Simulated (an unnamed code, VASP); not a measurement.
**One calculation of BeS, two programs**

```
Be S
1.0
     0.04464    2.43026    2.43026
     2.43026    0.04464    2.43026
     2.43026    2.43026    0.04464
Be S
1 1
Direct
  0.00099 0.00099 0.00099
  0.24901 0.24901 0.24901
```

Change from the starting cell: epitaxial_111 strain -2.0%.

Alike in both runs: task single point; functional r2SCAN; k mesh 10 × 10 × 10; no spin polarisation.

|  | VASP | unnamed code |
| --- | --- | --- |
| version | VASP 6.6.1 | unnamed code |
| potentials or method | VASP PAW PBE potentials, release 64 (Be, S) | plane waves, PAW |
| plane-wave cutoff (eV) | 520 | 500 |
| occupations | gaussian, width 0.01 eV | fixed |
| valence electrons in the cell | 8 | 8 |

The unnamed code gave:

* gap on the k mesh at the Fermi level (eV): 3.42
* pressure (GPa): 3.4
* traceless stress, the component that is largest in VASP (GPa): -1.72

What did VASP give for the same quantities?

gap on the k mesh at the Fermi level (eV): 3.43; pressure (GPa): 3.7; traceless stress, the component that is largest in VASP (GPa): -1.71.

VASP's potentials were made for PBE, not for r2SCAN.

Run times:

|  | VASP | unnamed code |
| --- | --- | --- |
| wall time | not given | 3.1 s |
| run on | 1 core | 2 threads |
| processor | Intel Xeon 6975P-C | AMD EPYC 7R13 (Zen 3) |
| launch command | `mpirun -np 1 vasp_std > vasp.out` | `dft run input.yaml --threads 2 --pin off --max-ram 29491MiB --backend cpu --events-out ev --progress --plain --runs-dir out` |

Each time is that of a single run on a host shared with other jobs, which can slow it. A run may also have computed things that aren't shown. The unnamed code was a development build.
